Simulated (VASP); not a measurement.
# GdO (P1) in VASP: single point with PBE

Aim: the single point of GdO with PBE.

Program: VASP 6.6.1. These are calculated values, not measurements. Logs are shortened: lines on timing, memory, paths and dates and some standing lists are left out, and cuts for length are marked.

### 1 The cell of the first run

The typed cell holds 2 atoms: a = 3.914 Å, b = 3.746 Å, c = 5.069 Å, α = 88.26°, β = 89.52°, γ = 121.60°.

### 2 Single point, PBE

Input file INCAR:

```
PREC     = Accurate       # precision mode
ENCUT    = 600            # plane-wave cutoff, eV
EDIFF    = 1E-6           # SCF threshold, eV
ISMEAR   = -1             # smearing method
SIGMA    = 0.15           # smearing width, eV
LREAL    = False          # projectors in reciprocal space
LASPH    = True           # aspherical terms in the spheres
NELM     = 200            # most SCF steps
ALGO     = Normal         # electronic algorithm
ISIF     = 2              # what is computed and relaxed
LWAVE    = False          # write WAVECAR
LCHARG   = False          # write CHGCAR
GGA      = PE             # functional
NBANDS   = 19             # bands
GGA_COMPAT= False        
LMAXMIX  = 6              # l up to which the mixer works
```

Input file KPOINTS:

```
Automatic mesh
0
Gamma
  2 2 2
  0.5 0.5 0.5
```

Input file POSCAR:

```
GdO
1.0
    3.9141830000     -0.0036030000      0.0158610000
   -1.9602120000      3.1921700000      0.0574370000
    0.0215900000      0.1027460000      5.0676200000
Gd O
1 1
Direct
    0.0608610000      0.4221130000      0.8471630000
    0.4141470000      1.0818470000      0.8632610000
```

Potentials or basis: VASP PAW PBE potentials, release 64 (Gd, O).

Run with:

```sh
> cat potpaw_PBE.64/Gd/POTCAR potpaw_PBE.64/O/POTCAR > POTCAR
> mpirun -np 1 vasp_std > vasp.out
```

OUTCAR:

```text
PREC = Accurate
   ENCUT = 600
   EDIFF = 1E-6
   ISMEAR = -1
   LREAL = False
   LASPH = True
   NELM = 200
   ISIF = 2
   GGA = PE

 ion  position               nearest neighbor table
   1  0.061  0.422  0.847-   2 2.11   2 2.16   2 2.32
   2  0.414  0.082  0.863-   1 2.11   1 2.16   1 2.32

  LATTYP: Found a triclinic cell.
 ALAT       =     3.7403655943
 B/A-ratio  =     1.0464797345
 C/A-ratio  =     1.3551369068
 COS(alpha) =     0.0082920551
 COS(beta)  =     0.0390976437
 COS(gamma) =     0.5216912757

  Lattice vectors:

 A1 = (  -1.9539710000,  -3.1885670000,  -0.0732980000)
 A2 = (  -3.9141830000,   0.0036030000,  -0.0158610000)
 A3 = (  -0.0215900000,  -0.1027460000,  -5.0676200000)

Analysis of symmetry for initial positions (statically):
=====================================================================
 Subroutine PRICEL returns:
 Original cell was already a primitive cell.

 Routine SETGRP: Setting up the symmetry group for a
 triclinic supercell.

 Subroutine GETGRP returns: Found  1 space group operations
 (whereof  1 operations were pure point group operations)
 out of a pool of  2 trial point group operations.

The static configuration has the point symmetry C_1 .

Analysis of symmetry for dynamics (positions and initial velocities):
=====================================================================
 Subroutine PRICEL returns:
 Original cell was already a primitive cell.

 Routine SETGRP: Setting up the symmetry group for a
 triclinic supercell.

 Subroutine GETGRP returns: Found  1 space group operations
 (whereof  1 operations were pure point group operations)
 out of a pool of  2 trial point group operations.

The dynamic configuration has the point symmetry C_1 .

 Subroutine INISYM returns: Found  1 space group operations
 (whereof  1 operations are pure point group operations),
 and found     1 'primitive' translations

----------------------------------------------------------------------------------------

                                     Primitive cell

  volume of cell :      63.2554

  direct lattice vectors                    reciprocal lattice vectors
     3.914183000 -0.003603000  0.015861000     0.255643047  0.157059312 -0.004273515
    -1.960212000  3.192170000  0.057437000     0.000314413  0.313574014 -0.006359053
     0.021590000  0.102746000  5.067620000    -0.000803694 -0.004045660  0.197416741

  length of vectors
     3.914216794  3.746422214  5.068707462     0.300065423  0.313638643  0.197459826

  position of ions in fractional coordinates (direct lattice)
     0.060861000  0.422113000  0.847163000
     0.414147000  0.081847000  0.863261000

  ion indices of the primitive-cell ions
   primitive index   ion index
                 1           1
                 2           2

----------------------------------------------------------------------------------------

 KPOINTS: Automatic mesh

Automatic generation of k-mesh.
 Grid dimensions read from file:
 generate k-points for:    2    2    2

 Generating k-lattice:

  Cartesian coordinates                     Fractional coordinates (reciprocal lattice)
     0.127821523  0.078529656 -0.002136757     0.500000000  0.000000000 -0.000000000
     0.000157206  0.156787007 -0.003179526     0.000000000  0.500000000  0.000000000
    -0.000401847 -0.002022830  0.098708371    -0.000000000  0.000000000  0.500000000

  Length of vectors
     0.150032711  0.156819322  0.098729913

  Shift w.r.t. Gamma in fractional coordinates (k-lattice)
     0.500000000  0.500000000  0.500000000

 Subroutine IBZKPT returns following result:
 ===========================================

 Found      4 irreducible k-points:

 Following reciprocal coordinates:
            Coordinates               Weight
  0.250000  0.250000  0.250000      2.000000
 -0.250000  0.250000  0.250000      2.000000
  0.250000 -0.250000  0.250000      2.000000
 -0.250000 -0.250000  0.250000      2.000000
   k-points           NKPTS =      4   k-points in BZ     NKDIM =      4   number of bands    NBANDS=     19
   number of dos      NEDOS =    301   number of ions     NIONS =      2
   total plane-waves  NPLWV =  38400
   dimension x,y,z NGX =    32 NGY =   30 NGZ =   40
   dimension x,y,z NGXF=    64 NGYF=   60 NGZF=   80
   ions per type =               1   1
   NGX,Y,Z   is equivalent  to a cutoff of  13.59, 13.31, 13.12 a.u.
   NGXF,Y,Z  is equivalent  to a cutoff of  27.18, 26.62, 26.24 a.u.
 SYSTEM =  unknown system
   PREC   = accura    normal or accurate (medium, high low for compatibility)
   ISTART =      0    job   : 0-new  1-cont  2-samecut
   ICHARG =      2    charge: 1-file 2-atom 10-const
   ISPIN  =      1    spin polarized calculation?
   LNONCOLLINEAR =      F non collinear calculations
   LSORBIT =      F    spin-orbit coupling
   LASPH  =      T    aspherical Exc in radial PAW
   ENCUT  =  600.0 eV  44.10 Ry    6.64 a.u.   7.82  7.48 10.12*2*pi/ulx,y,z
   NELM   =    200;   NELMIN=  2; NELMDL= -5     # of ELM steps
   EDIFF  = 0.1E-05   stopping-criterion for ELM
   LREAL  =      F    real-space projection
   EDIFFG = 0.1E-04   stopping-criterion for IOM
   NSW    =      0    number of steps for IOM
   IBRION =     -1    ionic relax: 0-MD 1-quasi-New 2-CG
   NFREE  =      0    steps in history (QN), initial steepest desc. (CG)
   ISIF   =      2    stress and relaxation
   ISYM   =      2    0-nonsym 1-usesym 2-fastsym
   POTIM  = 0.5000    time-step for ionic-motion
   TEBEG  =    0.0;   TEEND  =   0.0 temperature during run
   PSTRESS=    0.0 pullay stress
   NELECT =      24.0000    total number of electrons
   NUPDOWN=      -1.0000    fix difference up-down
   EMIN   =  10.00;   EMAX   =-10.00  energy-range for DOS
   EFERMI =   0.00;   METHOD = LEGACY
   ISMEAR =    -1;   SIGMA  =   0.15  broadening in eV -4-tet -1-fermi 0-gaus
   EFERMI_NEDOS =   21; number of points for ismear=-14 and -15
   IALGO  =     38    algorithm
   IMIX   =      4    mixing-type and parameters
     AMIX     =   0.40;   BMIX     =  1.00
     AMIX_MAG =   1.60;   BMIX_MAG =  1.00
  volume/ion in A,a.u.               =      31.63       213.43
  Fermi-wavevector in a.u.,A,eV,Ry     =   1.185167  2.239640 19.111011  1.404620
  Thomas-Fermi vector in A             =   2.321366
   LORBIT       =      0    0 simple, 1 ext, 2 COOP (PROOUT), +10 PAW based schemes
   GGA     = PE    functional components
   LHFCALC =     F    Hartree Fock is set to
   AEXX    =    0.0000 exact exchange contribution
   IVDW    =     0    specifies the selected vdW correction
   LEPSILON=     F    determine dielectric tensor
   LRPA    =     F    only Hartree local field effects (RPA)
 non-spin polarized calculation
  energy-cutoff  :      600.00
  volume of cell :       63.26
 maximum number of plane-waves:      2115
   NGX = 15   NGY = 15   NGZ = 21

 number of electron      23.9999998 magnetization

 Free energy of the ion-electron system (eV)
  ---------------------------------------------------
  ext. energy  EPLUGINS =         0.00000000
  ---------------------------------------------------
  free energy    TOTEN  =       -14.90549065 eV

  energy without entropy =      -13.56417750  energy(sigma->0) =      -14.23483407

 E-fermi :   1.0831     XC(G=0):  -7.6152

 val. band max:        1.0429869038   @ k =  -0.2500  -0.2500   0.2500
 cond. band min:       1.0857497309   @ k =   0.2500  -0.2500   0.2500
 fundamental gap:      0.0427628271
 Fermi energy:         1.0831048374

 k-point     1 :       0.2500    0.2500    0.2500
  band No.  band energies     occupation
      1     -41.1601      2.00000
      2     -21.0081      2.00000
      3     -19.3713      2.00000
      4     -19.3327      2.00000
      5     -15.3259      2.00000
      6      -3.6252      2.00000
      7      -3.2291      2.00000
      8      -2.4288      2.00000
      9       0.9423      1.43777
     10       0.9850      1.31584
     11       1.0078      1.24579
     12       1.0408      1.14021
     13       1.0999      0.94416
     14       1.1401      0.81222
     15       1.2695      0.44790
     16       2.2449      0.00087
     17       3.4772      0.00000
     18       3.6237      0.00000
     19       5.3739      0.00000

 k-point     2 :      -0.2500    0.2500    0.2500
  band No.  band energies     occupation
      1     -41.1883      2.00000
      2     -20.1283      2.00000
      3     -19.3792      2.00000
      4     -19.2769      2.00000
      5     -16.4133      2.00000
      6      -3.9721      2.00000
      7      -3.1529      2.00000
      8      -2.9541      2.00000
      9       0.6822      1.87076
     10       0.9669      1.36906
     11       0.9890      1.30391
     12       1.0276      1.18280
     13       1.0382      1.14860
     14       1.0915      0.97191
     15       1.1816      0.68303
     16       1.4433      0.16611
     17       4.4657      0.00000
     18       5.3413      0.00000
     19       5.4100      0.00000

 k-point     3 :       0.2500   -0.2500    0.2500
  band No.  band energies     occupation
      1     -41.1883      2.00000
      2     -20.1282      2.00000
      3     -19.3794      2.00000
      4     -19.2769      2.00000
      5     -16.4134      2.00000
      6      -3.9673      2.00000
      7      -3.1532      2.00000
      8      -2.9658      2.00000
      9       0.6954      1.85970
     10       0.9606      1.38712
     11       0.9975      1.27777
     12       1.0277      1.18249
     13       1.0384      1.14782
     14       1.0857      0.99118
     15       1.1808      0.68530
     16       1.5162      0.10559
     17       4.3688      0.00000
     18       5.3031      0.00000
     19       5.3870      0.00000

 k-point     4 :      -0.2500   -0.2500    0.2500
  band No.  band energies     occupation
      1     -41.1601      2.00000
      2     -21.0081      2.00000
      3     -19.3713      2.00000
      4     -19.3330      2.00000
      5     -15.3259      2.00000
      6      -3.6243      2.00000
      7      -3.2366      2.00000
      8      -2.4292      2.00000
      9       0.9440      1.43314
     10       0.9876      1.30793
     11       1.0067      1.24927
     12       1.0430      1.13293
     13       1.0985      0.94871
     14       1.1429      0.80325
     15       1.2701      0.44651
     16       2.3862      0.00034
     17       3.4593      0.00000
     18       3.6312      0.00000
     19       5.3181      0.00000

------------------------ aborting loop because EDIFF is reached ----------------------------------------

  FORCE on cell =-STRESS in cart. coord.  units (eV):
  Direction    XX          YY          ZZ          XY          YZ          ZX
  --------------------------------------------------------------------------------------
  -------------------------------------------------------------------------------------
  Total       -0.3095348      1.9210540     -0.3219872      0.6498587      0.1458193     -0.1120112
  in kB       -7.8401151     48.6578099     -8.1555192     16.4600800      3.6934151     -2.8370984
  external PRESSURE =      10.8873919 kB  Pullay stress =       0.0000000 kB

 VOLUME and BASIS-vectors are now :
 -----------------------------------------------------------------------------
  energy-cutoff  :      600.00
  volume of cell :       63.26
      direct lattice vectors                 reciprocal lattice vectors
     3.914183000 -0.003603000  0.015861000     0.255643047  0.157059312 -0.004273515
    -1.960212000  3.192170000  0.057437000     0.000314413  0.313574014 -0.006359053
     0.021590000  0.102746000  5.067620000    -0.000803694 -0.004045660  0.197416741

 POSITION                                       TOTAL-FORCE (eV/Angst)
 -----------------------------------------------------------------------------------
     -0.57092      1.43428      4.31831         1.208259     -0.778237     -0.020066
      1.47925      0.34847      4.38595        -1.208259      0.778237      0.020066
 -----------------------------------------------------------------------------------
    total drift:                               -0.000063      0.000339     -0.000494

  FREE ENERGIE OF THE ION-ELECTRON SYSTEM (eV)
  ---------------------------------------------------
  free  energy   TOTEN  =       -14.9054906461 eV

  energy  without entropy=      -13.5641775001  energy(sigma->0) =      -14.23483407
```

Run time: 17 s. Hardware: 1 thread of AMD EPYC 9R14, shared host; peak memory 0.16 GiB.

What came out:

- Free energy: -14.9055 eV
- Pressure: 1.1 GPa
- Largest force: 1.437 eV/Å
- Band gap on the k mesh: zero (filled and empty bands overlap)

Forces in eV/Å, atoms in the order of the input:
```
Gd   1.208 -0.778 -0.020
O   -1.208  0.778  0.020
```

Levels at points of the mesh, in eV from the Fermi level:
```
           k point  band 9  band 10  band 11  band 12  band 13  band 14  band 15  band 16
(0.25, 0.25, 0.25)   -0.14    -0.10    -0.08    -0.04     0.02     0.06     0.19     1.16
```

Caveat: the k points lie up to 0.99 Å⁻¹ apart; spin-orbit coupling is left out, which moves the levels of the heavy elements; the run has no spin polarisation; without U or exact exchange the f levels are misplaced, which can close gaps and shift moments and volumes; forces of over 1 eV/Å act on the atoms, so gaps and moduli don't describe the material at rest. With open d or f shells a metallic result of PBE can be an artefact of self-interaction; +U or a hybrid may open a gap.
